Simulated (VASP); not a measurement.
MoS2, 3 atoms in the cell. The cell holds a sheet with vacuum, 3 atoms: a = 3.125 Å, b = 3.125 Å, c = 30.040 Å, α = 90.00°, β = 90.00°, γ = 120.00°. 

```yaml
Program: VASP 6.6.1
Task: single point
Functional: PBEsol
Dispersion: D4
Potentials_or_basis: VASP PAW PBE potentials, release 64 (S, Mo_sv)
Cutoff: 400 eV
k_mesh: 12 × 12 × 1
Occupations: gaussian, width 0.03 eV
Spin: no spin polarisation
Dipole_correction: yes
Further_INCAR_settings: ALGO = Normal; EDIFF = 1e-06; NBANDS = 20; NELMDL = -8
```

Potentials or basis: VASP PAW PBE potentials, release 64 (S, Mo_sv).

Launch:

```sh
$ cat potpaw_PBE.64/S/POTCAR potpaw_PBE.64/Mo_sv/POTCAR > POTCAR
$ mpirun -np 1 vasp_std > vasp.out
```

Hardware: 1 thread of Intel Xeon 8481C, with other jobs on the host.

Question: Estimate the wall time of this run.

Answer: Wall time 64 s on 1 thread of Intel Xeon 8481C, on a shared host, peak memory 0.29 GiB. Counts: scf iterations 26, k points 19.
